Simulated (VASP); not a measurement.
# CdO (Fm-3m) in VASP: settings compared, part 2 of 2

VASP 6.6.1. Earlier steps stand in the parts before.

## 4. Single point, PBE+D3(BJ)

This run uses another cell than the first one, of 12.19 Å³/atom.

Input file INCAR:

```
SYSTEM = CdO
PREC = Accurate
ENCUT = 600
EDIFF = 1E-6
ISMEAR = -1
SIGMA = 0.05
LREAL = .FALSE.
LASPH = .TRUE.
NELM = 120
ALGO = Normal
ISIF = 2
LWAVE = .FALSE.
LCHARG = .TRUE.
GGA = PE
IVDW = 12
LELF = .TRUE.
LVHAR = .TRUE.
NBANDS = 16
GGA_COMPAT = .FALSE.
```

Input file KPOINTS:

```
regular mesh
0
G
  10 10 10
  0 0 0
```

Input file POSCAR:

```
CdO
1.0
    0.0000000000      2.3015375624      2.3015375624
    2.3015375624      0.0000000000      2.3015375624
    2.3015375624      2.3015375624      0.0000000000
Cd O
1 1
Direct
    0.0000000000      0.0000000000      0.0000000000
    0.5000000000      0.5000000000      0.5000000000
```

Potentials or basis: VASP PAW PBE potentials, release 64 (Cd, O).

Launch:

```console
$ cat potpaw_PBE.64/Cd/POTCAR potpaw_PBE.64/O/POTCAR > POTCAR
$ mpirun -np 1 vasp_std > vasp.out
```

OUTCAR:

```text
SYSTEM = CdO
   PREC = Accurate
   ENCUT = 600
   EDIFF = 1E-6
   ISMEAR = -1
   LREAL = .FALSE.
   LASPH = .TRUE.
   NELM = 120
   ISIF = 2
   GGA = PE
   IVDW = 12
 IVDW          = 12

 ion  position               nearest neighbor table
   1  0.000  0.000  0.000-   2 2.30   2 2.30   2 2.30   2 2.30   2 2.30   2 2.30
   2  0.500  0.500  0.500-   1 2.30   1 2.30   1 2.30   1 2.30   1 2.30   1 2.30

  LATTYP: Found a face centered cubic cell.
 ALAT       =     4.6030751248

  Lattice vectors:

[... 644 lines left out ...]

 Edisp (eV)   -0.62537

 E8    (eV) :    -0.2507

  FORCE on cell =-STRESS in cart. coord.  units (eV):
  Direction    XX          YY          ZZ          XY          YZ          ZX
  --------------------------------------------------------------------------------------
  -------------------------------------------------------------------------------------
  Total       2.24704     2.24704     2.24704     0.00000     0.00000    -0.00000
  in kB     147.65110   147.65110   147.65110     0.00000     0.00000    -0.00000
  external pressure =      147.65 kB  Pullay stress =        0.00 kB

 VOLUME and BASIS-vectors are now :
 -----------------------------------------------------------------------------
  energy-cutoff  :      600.00
  volume of cell :       24.38
      direct lattice vectors                 reciprocal lattice vectors
     0.000000000  2.301537562  2.301537562    -0.217246074  0.217246074  0.217246074
     2.301537562  0.000000000  2.301537562     0.217246074 -0.217246074  0.217246074
     2.301537562  2.301537562  0.000000000     0.217246074  0.217246074 -0.217246074

 POSITION                                       TOTAL-FORCE (eV/Angst)
 -----------------------------------------------------------------------------------
      0.00000      0.00000      0.00000        -0.000000      0.000000     -0.000000
      2.30154      2.30154      2.30154         0.000000     -0.000000      0.000000
 -----------------------------------------------------------------------------------
    total drift:                                0.000000      0.000000      0.000000

  FREE ENERGIE OF THE ION-ELECTRON SYSTEM (eV)
  ---------------------------------------------------
  free  energy   TOTEN  =        -8.1962479155 eV

  energy  without entropy=       -8.1957275819  energy(sigma->0) =       -8.19598775
```

OSZICAR:

```text
N       E                     dE             d eps       ncg     rms          rms(c)
DAV:   1     0.122273158671E+03    0.12227E+03   -0.11449E+04  1608   0.131E+03
DAV:   2    -0.602676698052E+01   -0.12830E+03   -0.11892E+03  1720   0.307E+02
DAV:   3    -0.936033286101E+01   -0.33336E+01   -0.33275E+01  1784   0.544E+01
DAV:   4    -0.936809665519E+01   -0.77638E-02   -0.77636E-02  1936   0.250E+00
DAV:   5    -0.936811763444E+01   -0.20979E-04   -0.20979E-04  1888   0.118E-01    0.117E+01
DAV:   6    -0.759994073904E+01    0.17682E+01   -0.44818E+00  1944   0.375E+01    0.103E+01
DAV:   7    -0.758939023725E+01    0.10551E-01   -0.69818E-01  1632   0.808E+00    0.544E+00
DAV:   8    -0.757462733823E+01    0.14763E-01   -0.87266E-02  1568   0.271E+00    0.769E-01
DAV:   9    -0.757073532601E+01    0.38920E-02   -0.89958E-03  1912   0.111E+00    0.104E-01
DAV:  10    -0.757085563851E+01   -0.12031E-03   -0.72254E-04  1696   0.286E-01    0.446E-02
DAV:  11    -0.757087663237E+01   -0.20994E-04   -0.45143E-05  1880   0.714E-02    0.192E-02
DAV:  12    -0.757087547707E+01    0.11553E-05   -0.64640E-06  1688   0.262E-02    0.826E-03
DAV:  13    -0.757087530602E+01    0.17105E-06   -0.74149E-07  1128   0.892E-03
   1 F= -.81962479E+01 E0= -.81959877E+01  d E =-.520334E-03
```

stdout:

```text
POSCAR found type information on POSCAR CdO
 POSCAR found :  2 types and       2 ions
 scaLAPACK will be used
 LDA part: xc-table for (Slater+PW92), standard interpolation
 POSCAR, INCAR and KPOINTS ok, starting setup
 FFT: planning ... GRIDC
 FFT: planning ... GRID_SOFT
 FFT: planning ... GRID
 WAVECAR not read
 entering main loop
```

It took 46 s on 1 thread of AMD EPYC 7R43 (Zen 3), shared host; peak memory 0.14 GiB.

What came out:

| Item | Value |
| --- | --- |
| Free energy | -8.1962 eV |
| Pressure | 14.8 GPa |
| Band gap on the k mesh | zero (bands 9 and 10 overlap by 0.31 eV) |
| Dispersion energy per atom | -0.313 eV |

Caveat: the cell stands under pressure; semilocal functionals underestimate gaps, so a narrow gap can read as zero.

## 5. Single point, PBE+D3(BJ)

This run uses another cell than the first one, of 12.45 Å³/atom.

Input file INCAR:

```
SYSTEM = CdO
ALGO     = Normal         ! electronic algorithm
EDIFF    = 1E-6           ! SCF threshold, eV
ENCUT    = 600            ! plane-wave cutoff, eV
GGA      = PE             ! functional
GGA_COMPAT= .False.      
ISIF     = 2              ! what is computed and relaxed
ISMEAR   = -1             ! smearing method
IVDW     = 12             ! dispersion correction
LASPH    = .True.         ! aspherical terms in the spheres
LCHARG   = .True.         ! write CHGCAR
LELF     = .True.         ! ELF
LREAL    = .False.        ! projectors in reciprocal space
LVHAR    = .True.       
LWAVE    = .False.        ! write WAVECAR
NBANDS   = 16             ! bands
NELM     = 120            ! most SCF steps
PREC     = Accurate       ! precision mode
SIGMA    = 0.05           ! smearing width, eV
```

Input file KPOINTS:

```
k-points
0
Gamma
  10 10 10
  0 0 0
```

Input file POSCAR:

```
CdO
1.0
    0.0000000000      2.3177461075      2.3177461075
    2.3177461075      0.0000000000      2.3177461075
    2.3177461075      2.3177461075      0.0000000000
Cd O
1 1
Direct
    0.0000000000      0.0000000000      0.0000000000
    0.5000000000      0.5000000000      0.5000000000
```

Potentials or basis: VASP PAW PBE potentials, release 64 (Cd, O).

Launch:

```console
$ cat potpaw_PBE.64/Cd/POTCAR potpaw_PBE.64/O/POTCAR > POTCAR
$ mpirun -np 1 vasp_std > vasp.out
```

OUTCAR:

```text
SYSTEM = CdO
   EDIFF = 1E-6
   ENCUT = 600
   GGA = PE
   ISIF = 2
   ISMEAR = -1
   IVDW = 12
   LASPH = .True.
   LREAL = .False.
   NELM = 120
   PREC = Accurate
 IVDW          = 12

 ion  position               nearest neighbor table
   1  0.000  0.000  0.000-   2 2.32   2 2.32   2 2.32   2 2.32   2 2.32   2 2.32
   2  0.500  0.500  0.500-   1 2.32   1 2.32   1 2.32   1 2.32   1 2.32   1 2.32

  LATTYP: Found a face centered cubic cell.
 ALAT       =     4.6354922150

  Lattice vectors:

 A1 = (   0.0000000000,   2.3177461075,   2.3177461075)
 A2 = (   2.3177461075,   0.0000000000,   2.3177461075)
 A3 = (   2.3177461075,   2.3177461075,   0.0000000000)

Analysis of symmetry for initial positions (statically):
=====================================================================
 Subroutine PRICEL returns:
 Original cell was already a primitive cell.

 Routine SETGRP: Setting up the symmetry group for a
 face centered cubic supercell.

 Subroutine GETGRP returns: Found 48 space group operations
 (whereof 48 operations were pure point group operations)
 out of a pool of 48 trial point group operations.

The static configuration has the point symmetry O_h .

Analysis of symmetry for dynamics (positions and initial velocities):
=====================================================================
 Subroutine PRICEL returns:
 Original cell was already a primitive cell.

 Routine SETGRP: Setting up the symmetry group for a
 face centered cubic supercell.

 Subroutine GETGRP returns: Found 48 space group operations
 (whereof 48 operations were pure point group operations)
 out of a pool of 48 trial point group operations.

The dynamic configuration has the point symmetry O_h .

 Subroutine INISYM returns: Found 48 space group operations
 (whereof 48 operations are pure point group operations),
 and found     1 'primitive' translations

----------------------------------------------------------------------------------------

[... 112 lines left out ...]
     AMIX_MAG =   1.60;   BMIX_MAG =  1.00
  volume/ion in A,a.u.               =      12.45        84.02
  Fermi-wavevector in a.u.,A,eV,Ry     =   1.469230  2.776442 29.370039  2.158637
  Thomas-Fermi vector in A             =   2.584632
   LORBIT       =      0    0 simple, 1 ext, 2 COOP (PROOUT), +10 PAW based schemes
   GGA     = PE    functional components
   LHFCALC =     F    Hartree Fock is set to
   AEXX    =    0.0000 exact exchange contribution
   IVDW    =    12    specifies the selected vdW correction
   LEPSILON=     F    determine dielectric tensor
   LRPA    =     F    only Hartree local field effects (RPA)
 non-spin polarized calculation
  energy-cutoff  :      600.00
  volume of cell :       24.90
 maximum number of plane-waves:       869
 NGX is ok and might be reduce to    28
   NGX = 13   NGY = 13   NGZ = 13

 number of electron      18.0000002 magnetization

 Free energy of the ion-electron system (eV)
  ---------------------------------------------------
  ext. energy  EPLUGINS =         0.00000000
  ---------------------------------------------------
  free energy    TOTEN  =        -7.62617477 eV

  energy without entropy =       -7.62564838  energy(sigma->0) =       -7.62591158

 E-fermi :   2.6010     XC(G=0): -11.9309

 val. band max:        2.4404795519   @ k =   0.5000   0.0000   0.0000
 cond. band min:       3.0995251992   @ k =   0.1000   0.0000   0.0000
 fundamental gap:      0.6590456473
 Fermi energy:         2.6009713313

 k-point     1 :       0.0000    0.0000    0.0000
  band No.  band energies     occupation
      1     -15.2461      2.00000
      2      -4.3527      2.00000
      3      -4.3527      2.00000
      4      -4.3527      2.00000
      5      -4.0182      2.00000
      6      -4.0182      2.00000
[... 433 lines left out ...]
      3      -4.5036      2.00000
      4      -4.0467      2.00000
      5      -3.8464      2.00000
      6      -3.6993      2.00000
[... 8 lines left out ...]
     15      26.8557      0.00000
     16      27.1429      0.00000

 [... further k-points ...]

------------------------ aborting loop because EDIFF is reached ----------------------------------------

 Edisp (eV)   -0.61232

 E8    (eV) :    -0.2456

  FORCE on cell =-STRESS in cart. coord.  units (eV):
  Direction    XX          YY          ZZ          XY          YZ          ZX
  --------------------------------------------------------------------------------------
  -------------------------------------------------------------------------------------
  Total       1.65866     1.65866     1.65866    -0.00000     0.00000    -0.00000
  in kB     106.71880   106.71880   106.71880    -0.00000     0.00000    -0.00000
  external pressure =      106.72 kB  Pullay stress =        0.00 kB

 VOLUME and BASIS-vectors are now :
 -----------------------------------------------------------------------------
  energy-cutoff  :      600.00
  volume of cell :       24.90
      direct lattice vectors                 reciprocal lattice vectors
     0.000000000  2.317746108  2.317746108    -0.215726821  0.215726821  0.215726821
     2.317746108  0.000000000  2.317746108     0.215726821 -0.215726821  0.215726821
     2.317746108  2.317746108  0.000000000     0.215726821  0.215726821 -0.215726821

 POSITION                                       TOTAL-FORCE (eV/Angst)
 -----------------------------------------------------------------------------------
      0.00000      0.00000      0.00000        -0.000000     -0.000000     -0.000000
      2.31775      2.31775      2.31775         0.000000      0.000000      0.000000
 -----------------------------------------------------------------------------------
    total drift:                                0.000000      0.000000      0.000000

  FREE ENERGIE OF THE ION-ELECTRON SYSTEM (eV)
  ---------------------------------------------------
  free  energy   TOTEN  =        -8.2384937474 eV

  energy  without entropy=       -8.2379673550  energy(sigma->0) =       -8.23823055
```

Wall time 35 s (1 thread of AMD EPYC 7R43 (Zen 3), shared host); peak memory 0.14 GiB.

Results:

| Property | Result |
| --- | --- |
| Free energy | -8.2385 eV |
| Pressure | 10.7 GPa |
| Band gap on the k mesh | zero (bands 9 and 10 overlap by 0.35 eV) |
| Dispersion energy per atom | -0.306 eV |

Levels at points of the mesh, in eV from the Fermi level:
```csv
k point,band 5,band 6,band 7,band 8,band 9,band 10,band 11,band 12,band 13,band 14
"(0.00, 0.00, 0.00)",-6.62,-6.62,-1.65,-1.65,-1.65,-0.51,14.88,17.16,17.16,17.16
"(0.50, 0.00, 0.00)",-6.34,-6.34,-4.07,-0.16,-0.16,4.30,7.44,12.00,12.00,18.03
"(0.50, 0.50, 0.00)",-6.19,-5.82,-4.80,-2.68,-2.68,3.90,8.57,11.21,13.55,13.55
```

Caveat: the cell stands under pressure; semilocal functionals underestimate gaps, so a narrow gap can read as zero.

## 6. The runs side by side

```tsv
level	cell	k mesh	gap on the mesh (eV)	pressure (GPa)
revPBE+D4	a = 3.345 Å, angles 60.0°, 2 atoms	10 × 10 × 10	none	1.1
PBE	a = 3.323 Å, angles 60.0°, 2 atoms	6 × 6 × 6	none	7.4
PBE+D3(BJ)	a = 3.255 Å, angles 60.0°, 2 atoms	10 × 10 × 10	none	14.8
PBE+D3(BJ)	a = 3.278 Å, angles 60.0°, 2 atoms	10 × 10 × 10	none	10.7
```

Alike in all rows: task single point; potentials or basis VASP PAW PBE potentials, release 64 (Cd, O); no spin polarisation; cutoff (eV) 600; smearing fermi-dirac 0.05 eV.

Caveats: some runs use coarse meshes; semilocal functionals underestimate gaps, so a narrow gap can read as zero; the cell stands under pressure (at least some runs); the PAW data sets were made with another functional, which shifts forces and pressure a little (at least some runs).

Total energies depend on the potentials used, so only differences within one code and one set of settings carry meaning.
